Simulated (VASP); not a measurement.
# RuBr5 (P-62m) in VASP: relaxation of cell and atoms with PBE

Aim: the relaxation of cell and atoms of RuBr5 with PBE.

Everything below comes from runs of VASP 6.6.1. Logs are shortened: lines on timing, memory, paths and dates and some standing lists are left out, and cuts for length are marked.

**1. The cell of the first run**

Symmetry: P-62m, No. 189, hexagonal system. The conventional cell has a = 4.968 Å, b = 4.968 Å, c = 8.871 Å, α = 90.00°, β = 90.00°, γ = 120.00°. Within 3.2 Å of Ru (site symmetry -62m) lie 8 Br at 2.44 to 3.11 Å. Within 3.5 Å of Br (site symmetry 3m) lie 1 Br at 2.65 Å and 1 Ru at 3.11 Å. Br (site symmetry m2m) has 2 Ru at 2.44 to 2.53 Å and 4 Br at 2.49 Å within 3.2 Å.

The cell was generated, and may not be a known phase.

**2. Relaxation of cell and atoms, PBE, collinear spin, ferromagnetic start**

INCAR reads:

```
PREC     = Accurate       # precision mode
ENCUT    = 600            # plane-wave cutoff, eV
EDIFF    = 1E-7           # SCF threshold, eV
ISMEAR   = 0              # smearing method
SIGMA    = 0.15           # smearing width, eV
LREAL    = F              # projectors in reciprocal space
LASPH    = T              # aspherical terms in the spheres
NELM     = 150            # most SCF steps
ALGO     = Normal         # electronic algorithm
ISIF     = 3              # what is computed and relaxed
LWAVE    = F              # write WAVECAR
LCHARG   = F              # write CHGCAR
ISPIN    = 2              # spin polarisation
MAGMOM   = 1 0 0 0 0 0    # initial moments
LORBIT   = 11             # projections on sites
LMAXMIX  = 4              # l up to which the mixer works
GGA      = PE             # functional
IBRION   = 2              # ionic algorithm
NSW      = 36             # ionic steps
EDIFFG   = -0.08          # ionic threshold
```

KPOINTS reads:

```
regular mesh
0
Gamma
  3 3 2
```

POSCAR reads:

```
RuBr5
1.0
    4.9681850500      0.0000000000      0.0000000000
   -2.4840925300      4.3025744600      0.0000000000
    0.0000000000      0.0000000000      8.8711234500
Ru Br
1 5
Direct
    0.0000000000      0.0000000000      0.5000000000
    0.0000000000      0.0000000000      0.1491497400
    0.0000000000      0.0000000000      0.8508502600
    0.5096681900      0.0000000000      0.5000000000
    0.0000000000      0.5096681900      0.5000000000
    0.4903318100      0.4903318100      0.5000000000
```

Potentials or basis: VASP PAW PBE potentials, release 64 (Ru_pv, Br).

Run with:

```bash
$ cat potpaw_PBE.64/Ru_pv/POTCAR potpaw_PBE.64/Br/POTCAR > POTCAR
$ mpirun -np 1 vasp_std > vasp.out
```

OUTCAR:

```text
PREC = Accurate
   ENCUT = 600
   EDIFF = 1E-7
   ISMEAR = 0
   LREAL = F
   LASPH = T
   NELM = 150
   ISIF = 3
   ISPIN = 2
   LORBIT = 11
   GGA = PE
   IBRION = 2
   NSW = 36
   EDIFFG = -0.08

 ion  position               nearest neighbor table
   1  0.000  0.000  0.500-   6 2.44   5 2.44   4 2.44   6 2.53   5 2.53   4 2.53
   2  0.000  0.000  0.149-   3 2.65
   3  0.000  0.000  0.851-   2 2.65
   4  0.510  0.000  0.500-   1 2.44   5 2.49   5 2.49   6 2.49   6 2.49   1 2.53
   5  0.000  0.510  0.500-   1 2.44   4 2.49   4 2.49   6 2.49   6 2.49   1 2.53
   6  0.490  0.490  0.500-   1 2.44   4 2.49   4 2.49   5 2.49   5 2.49   1 2.53

  LATTYP: Found a hexagonal cell.
 ALAT       =     4.9681850500
 C/A-ratio  =     1.7855863581

  Lattice vectors:

 A1 = (   4.9681850500,   0.0000000000,   0.0000000000)
 A2 = (  -2.4840925300,   4.3025744600,   0.0000000000)
 A3 = (   0.0000000000,   0.0000000000,   8.8711234500)

Analysis of symmetry for initial positions (statically):
=====================================================================
 Subroutine PRICEL returns:
 Original cell was already a primitive cell.

 Routine SETGRP: Setting up the symmetry group for a
 hexagonal supercell.

 Subroutine GETGRP returns: Found 12 space group operations
 (whereof 12 operations were pure point group operations)
 out of a pool of 24 trial point group operations.

The static configuration has the point symmetry D_3h.

Analysis of symmetry for dynamics (positions and initial velocities):
=====================================================================
 Subroutine PRICEL returns:
 Original cell was already a primitive cell.

 Routine SETGRP: Setting up the symmetry group for a
 hexagonal supercell.

 Subroutine GETGRP returns: Found 12 space group operations
 (whereof 12 operations were pure point group operations)
 out of a pool of 24 trial point group operations.

The dynamic configuration has the point symmetry D_3h.

Analysis of structural, dynamic, and magnetic symmetry:
=====================================================================
 Subroutine PRICEL returns:
 Original cell was already a primitive cell.

 Routine SETGRP: Setting up the symmetry group for a
 hexagonal supercell.

 Subroutine GETGRP returns: Found 12 space group operations
 (whereof 12 operations were pure point group operations)
 out of a pool of 24 trial point group operations.

The overall configuration has the point symmetry D_3h.

 Subroutine INISYM returns: Found 12 space group operations
 (whereof 12 operations are pure point group operations),
 and found     1 'primitive' translations

----------------------------------------------------------------------------------------

                                     Primitive cell

  volume of cell :     189.6290

  direct lattice vectors                    reciprocal lattice vectors
     4.968185050  0.000000000  0.000000000     0.201280747  0.116209494  0.000000000
    -2.484092530  4.302574460  0.000000000     0.000000000  0.232418988  0.000000000
     0.000000000  0.000000000  8.871123450     0.000000000  0.000000000  0.112725294

  length of vectors
     4.968185050  4.968185049  8.871123450     0.232418988  0.232418988  0.112725294

  position of ions in fractional coordinates (direct lattice)
     0.000000000  0.000000000  0.500000000
     0.000000000  0.000000000  0.149149740
     0.000000000  0.000000000  0.850850260
     0.509668190  0.000000000  0.500000000
     0.000000000  0.509668190  0.500000000
     0.490331810  0.490331810  0.500000000

  ion indices of the primitive-cell ions
   primitive index   ion index
                 1           1
                 2           2
                 3           3
                 4           4
                 5           5
                 6           6

----------------------------------------------------------------------------------------

 KPOINTS: regular mesh

Automatic generation of k-mesh.
 Grid dimensions read from file:
 generate k-points for:    3    3    2

 Generating k-lattice:

  Cartesian coordinates                     Fractional coordinates (reciprocal lattice)
     0.067093582  0.038736498  0.000000000     0.333333333  0.000000000  0.000000000
     0.000000000  0.077472996  0.000000000     0.000000000  0.333333333  0.000000000
     0.000000000  0.000000000  0.056362647     0.000000000  0.000000000  0.500000000

  Length of vectors
     0.077472996  0.077472996  0.056362647

  Shift w.r.t. Gamma in fractional coordinates (k-lattice)
     0.000000000  0.000000000  0.000000000

 Subroutine IBZKPT returns following result:
 ===========================================

 Found      6 irreducible k-points:

 Following reciprocal coordinates:
            Coordinates               Weight
  0.000000  0.000000  0.000000      1.000000
  0.333333  0.000000  0.000000      6.000000
  0.333333  0.333333  0.000000      2.000000
  0.000000  0.000000  0.500000      1.000000
  0.333333  0.000000  0.500000      6.000000
  0.333333  0.333333  0.500000      2.000000
   k-points           NKPTS =      6   k-points in BZ     NKDIM =      6   number of bands    NBANDS=     30
   number of dos      NEDOS =    301   number of ions     NIONS =      6
   total plane-waves  NPLWV = 115200
   dimension x,y,z NGX =    40 NGY =   40 NGZ =   72
   dimension x,y,z NGXF=    80 NGYF=   80 NGZF=  144
   ions per type =               1   5
   NGX,Y,Z   is equivalent  to a cutoff of  13.38, 13.38, 13.49 a.u.
   NGXF,Y,Z  is equivalent  to a cutoff of  26.77, 26.77, 26.99 a.u.
 SYSTEM =  unknown system
   PREC   = accura    normal or accurate (medium, high low for compatibility)
   ISTART =      0    job   : 0-new  1-cont  2-samecut
   ICHARG =      2    charge: 1-file 2-atom 10-const
   ISPIN  =      2    spin polarized calculation?
   LNONCOLLINEAR =      F non collinear calculations
   LSORBIT =      F    spin-orbit coupling
   LASPH  =      T    aspherical Exc in radial PAW
   ENCUT  =  600.0 eV  44.10 Ry    6.64 a.u.   9.92  9.92 17.72*2*pi/ulx,y,z
   NELM   =    150;   NELMIN=  2; NELMDL= -5     # of ELM steps
   EDIFF  = 0.1E-06   stopping-criterion for ELM
   LREAL  =      F    real-space projection
   EDIFFG = -.8E-01   stopping-criterion for IOM
   NSW    =     36    number of steps for IOM
   IBRION =      2    ionic relax: 0-MD 1-quasi-New 2-CG
   NFREE  =      1    steps in history (QN), initial steepest desc. (CG)
   ISIF   =      3    stress and relaxation
   ISYM   =      2    0-nonsym 1-usesym 2-fastsym
   POTIM  = 0.5000    time-step for ionic-motion
   TEBEG  =    0.0;   TEEND  =   0.0 temperature during run
   PSTRESS=    0.0 pullay stress
   NELECT =      49.0000    total number of electrons
   NUPDOWN=      -1.0000    fix difference up-down
   EMIN   =  10.00;   EMAX   =-10.00  energy-range for DOS
   EFERMI =   0.00;   METHOD = LEGACY
   ISMEAR =     0;   SIGMA  =   0.15  broadening in eV -4-tet -1-fermi 0-gaus
   EFERMI_NEDOS =   21; number of points for ismear=-14 and -15
   IALGO  =     38    algorithm
   IMIX   =      4    mixing-type and parameters
     AMIX     =   0.40;   BMIX     =  1.00
     AMIX_MAG =   1.60;   BMIX_MAG =  1.00
  volume/ion in A,a.u.               =      31.60       213.28
  Fermi-wavevector in a.u.,A,eV,Ry     =   1.042730  1.970474 14.793426  1.087286
  Thomas-Fermi vector in A             =   2.177408
   LORBIT       =     11    0 simple, 1 ext, 2 COOP (PROOUT), +10 PAW based schemes
   GGA     = PE    functional components
   LHFCALC =     F    Hartree Fock is set to
   AEXX    =    0.0000 exact exchange contribution
   IVDW    =     0    specifies the selected vdW correction
   LEPSILON=     F    determine dielectric tensor
   LRPA    =     F    only Hartree local field effects (RPA)
 conjugate gradient relaxation of ions
 spin polarized calculation
 Gauss-broadening in eV      SIGMA  =   0.15
  energy-cutoff  :      600.00
  volume of cell :      189.63
 maximum number of plane-waves:      6366
 NGX is ok and might be reduce to    40

--------------------------------------- Ionic step        1  -------------------------------------------

 number of electron      49.0000004 magnetization       0.0542177

 number of electron      49.0000004 magnetization      -0.0001157

 Free energy of the ion-electron system (eV)
  ---------------------------------------------------
  ext. energy  EPLUGINS =         0.00000000
  ---------------------------------------------------
  free energy    TOTEN  =       -10.37014597 eV

  energy without entropy =      -10.33819269  energy(sigma->0) =      -10.35416933

------------------------ aborting loop because EDIFF is reached ----------------------------------------

  FORCE on cell =-STRESS in cart. coord.  units (eV):
  Direction    XX          YY          ZZ          XY          YZ          ZX
  --------------------------------------------------------------------------------------
  -------------------------------------------------------------------------------------
  Total       29.2254917     29.2254916     -7.3006695     -0.0000000     -0.0000000      0.0000000
  in kB      246.9264583    246.9264578    -61.6834259     -0.0000003     -0.0000000      0.0000000
  external PRESSURE =     144.0564967 kB  Pullay stress =       0.0000000 kB
[... 103 lines left out ...]
  FREE ENERGIE OF THE ION-ELECTRON SYSTEM (eV)
  ---------------------------------------------------
  free  energy   TOTEN  =       -14.0420369228 eV

  energy  without entropy=      -13.9385243119  energy(sigma->0) =      -13.99028062

 E-fermi :   0.3380     XC(G=0):  -7.2517

 val. band max:       -0.0795370333   @ k =   0.0000   0.0000   0.5000
 cond. band min:       0.3643830540   @ k =   0.3333   0.0000   0.0000
 fundamental gap:      0.4439200874
 Fermi energy:         0.3379913931

 spin component 1

 k-point     1 :       0.0000    0.0000    0.0000
  band No.  band energies     occupation
      1     -42.8583      1.00000
      2     -42.5243      1.00000
      3     -42.5243      1.00000
      4     -15.9803      1.00000
      5     -14.9845      1.00000
      6     -14.0973      1.00000
[... 187 lines left out ...]
     29       7.0108      0.00000
     30       7.0108      0.00000
 Fermi energy:         0.3379913931

 spin component 2

 k-point     1 :       0.0000    0.0000    0.0000
  band No.  band energies     occupation
      1     -42.8583      1.00000
      2     -42.5243      1.00000
      3     -42.5243      1.00000
      4     -15.9803      1.00000
      5     -14.9845      1.00000
      6     -14.0973      1.00000
[... 187 lines left out ...]
     29       7.0109      0.00000
     30       7.0109      0.00000

[... ionic steps 4 to 33 ...]

--------------------------------------- Ionic step       34  -------------------------------------------

 number of electron      49.0000012 magnetization      -0.0000229

 number of electron      49.0000012 magnetization       0.0000113
[... 81 lines left out ...]
 number of electron      49.0000008 magnetization      -0.0000018

 number of electron      49.0000008 magnetization       0.0000084

 Free energy of the ion-electron system (eV)
  ---------------------------------------------------
  ext. energy  EPLUGINS =         0.00000000
  ---------------------------------------------------
  free energy    TOTEN  =       -17.72837080 eV

  energy without entropy =      -17.59583212  energy(sigma->0) =      -17.66210146

 E-fermi :  -3.0378     XC(G=0):  -5.0402

 val. band max:       -3.0715850640   @ k =   0.0000   0.0000   0.0000
 cond. band min:      -2.6700543937   @ k =   0.3333   0.3333   0.0000
 fundamental gap:      0.4015306702
 Fermi energy:        -3.0378477601

 spin component 1

 k-point     1 :       0.0000    0.0000    0.0000
  band No.  band energies     occupation
      1     -46.6501      1.00000
      2     -46.6501      1.00000
      3     -45.8443      1.00000
      4     -17.9365      1.00000
      5     -17.5087      1.00000
      6     -17.5087      1.00000
[... 187 lines left out ...]
     29       3.7480      0.00000
     30       3.7481      0.00000
 Fermi energy:        -3.0378477601

 spin component 2

 k-point     1 :       0.0000    0.0000    0.0000
  band No.  band energies     occupation
      1     -46.6501      1.00000
      2     -46.6501      1.00000
      3     -45.8443      1.00000
      4     -17.9365      1.00000
      5     -17.5087      1.00000
      6     -17.5087      1.00000
[... 220 lines left out ...]
  FREE ENERGIE OF THE ION-ELECTRON SYSTEM (eV)
  ---------------------------------------------------
  free  energy   TOTEN  =       -17.7283708033 eV

  energy  without entropy=      -17.5958321193  energy(sigma->0) =      -17.66210146

 reached required accuracy - stopping structural energy minimisation

 total charge

# of ion       s       p       d       tot
------------------------------------------
    1        0.340   6.256   5.874  12.470
    2        1.620   3.167   0.020   4.808
    3        1.620   3.167   0.020   4.808
    4        1.623   3.156   0.030   4.809
    5        1.623   3.156   0.030   4.809
    6        1.623   3.156   0.030   4.809
--------------------------------------------------
tot          8.448  22.060   6.004  36.512

 magnetization (x)

# of ion       s       p       d       tot
------------------------------------------
    1       -0.000   0.000   0.000   0.000
    2        0.000   0.000   0.000   0.000
    3        0.000   0.000   0.000   0.000
    4        0.000   0.000   0.000   0.000
    5        0.000   0.000   0.000   0.000
    6        0.000   0.000   0.000   0.000
--------------------------------------------------
tot          0.000   0.000   0.000   0.000
```

Run time: 55 min. Hardware: 1 thread of Intel Xeon Platinum 8559C (Emerald Rapids), shared host; peak memory 0.45 GiB.

Results:

```yaml
Free_energy: -17.7284 eV
Relaxed_volume: 64.34 Å³/atom
Relaxed_cell: a = 6.801 Å, b = 6.801 Å, c = 9.638 Å, α = 90.00°, β = 90.00°, γ = 120.00°
Space_group_after_relaxing_to_0.1_Å: P-62m (No. 189)
Energy_gained_by_relaxing: 1226.4 meV/atom
Ionic_steps: 36
Pressure_after_relaxing: 0.1 GPa
Largest_force_after_relaxing: 0.027 eV/Å
Band_gap_on_the_k_mesh: 0.40 eV (least direct gap 0.43 eV)
Net_moment: 0.00 μB per cell
Valence_electrons_inside_the_program's_atomic_spheres: Ru 12.47; Br 4.81
```

Forces on the atoms (eV/Å):
```
Ru   0.000  0.000  0.000
Br   0.000  0.000 -0.027
Br   0.000  0.000  0.027
Br  -0.013  0.000  0.000
Br   0.006 -0.011  0.000
Br   0.006  0.011  0.000
```

Step by step:
```tsv
step	energy change (eV)	largest force (eV/Å)	pressure (GPa)	volume (Å³)
1	0.0000	0.6208	14.41	189.63
2	-3.3871	1.3701	-3.63	272.24
3	-3.6719	1.0369	-1.62	242.14
4	-3.6806	1.0777	-2.03	246.19
5	-3.6800	1.0656	-1.92	245.01
6	-4.1744	2.0173	-1.22	232.20
7	-3.3606	0.4521	10.44	193.61
8	-4.3551	2.4786	-0.16	223.20
9	-4.4041	2.7542	3.57	207.08
10	-4.4788	2.8488	1.51	214.22
11	-4.7170	2.8401	2.42	211.88
12	-4.6084	1.5977	6.91	205.49
13	-4.8534	2.1685	3.58	209.68
14	-4.8672	0.9682	4.61	208.08
15	-5.1265	0.7212	4.19	213.37
16	-5.1960	1.7558	4.14	217.35
17	-5.5996	0.7192	1.45	227.60
18	-5.7228	0.8104	-0.16	236.11
19	-5.7318	0.8388	-0.58	238.82
20	-5.7321	0.8442	-0.65	239.35
21	-5.7922	0.8668	-0.54	239.52
22	-5.9598	0.9180	-0.10	239.99
23	-6.2156	0.8239	1.37	240.67
24	-5.5273	2.2187	8.09	241.05
25	-6.2407	0.7179	1.93	240.79
26	-6.2535	0.4435	2.88	240.93
27	-6.2878	0.3877	2.96	242.48
28	-6.3771	0.1523	3.23	247.14
29	-6.4526	0.6690	4.03	256.61
30	-6.6670	0.5761	3.17	266.81
31	-7.0803	0.3608	1.38	298.97
32	-7.3302	0.3681	-0.10	370.65
33	-7.3350	0.3878	-0.18	379.36
34	-7.3374	0.4078	-0.26	388.82
35	-7.3558	0.1264	-0.05	386.96
36	-7.3582	0.0269	0.05	386.04
```

Final structure:
```cif
data_structure
_symmetry_space_group_name_H-M 'P 1'
_symmetry_Int_Tables_number 1
_cell_length_a 6.8009
_cell_length_b 6.8009
_cell_length_c 9.6376
_cell_angle_alpha 90.000
_cell_angle_beta 90.000
_cell_angle_gamma 120.000
_cell_volume 386.04
loop_
_atom_site_label
_atom_site_type_symbol
_atom_site_fract_x
_atom_site_fract_y
_atom_site_fract_z
_atom_site_occupancy
Ru1 Ru 0.00000 0.00000 0.50000 1
Br1 Br 0.00000 0.00000 0.24588 1
Br2 Br 0.00000 0.00000 0.75412 1
Br3 Br 0.65494 0.00000 0.50000 1
Br4 Br 0.00000 0.65494 0.50000 1
Br5 Br 0.34506 0.34506 0.50000 1
```

Levels at points of the mesh, in eV from the valence-band top:
Spin up:
| k point | band 21 | band 22 | band 23 | band 24 | band 25 | band 26 | band 27 | band 28 | band 29 | band 30 |
| --- | --- | --- | --- | --- | --- | --- | --- | --- | --- | --- |
| (0.00, 0.00, 0.00) | -1.02 | -0.65 | -0.65 | 0.00 | 0.00 | 0.79 | 0.79 | 2.29 | 4.87 | 6.68 |
| (0.00, 0.00, 0.50) | -1.00 | -0.66 | -0.66 | -0.02 | -0.02 | 0.79 | 0.79 | 2.45 | 5.40 | 5.79 |
Spin down:
| k point | band 21 | band 22 | band 23 | band 24 | band 25 | band 26 | band 27 | band 28 | band 29 | band 30 |
| --- | --- | --- | --- | --- | --- | --- | --- | --- | --- | --- |
| (0.00, 0.00, 0.00) | -1.02 | -0.65 | -0.65 | 0.00 | 0.00 | 0.79 | 0.79 | 2.29 | 4.87 | 6.68 |
| (0.00, 0.00, 0.50) | -1.00 | -0.66 | -0.66 | -0.02 | -0.02 | 0.79 | 0.79 | 2.45 | 5.40 | 5.79 |

Caveat: the k points lie up to 0.36 Å⁻¹ apart in the final cell; the volume moved by over 15 % at a fixed basis, so the end points are rough; this functional lacks dispersion, which binds layers or chains, so the pressure and a relaxed spacing across them are unreliable. A k mesh can miss the band edges.
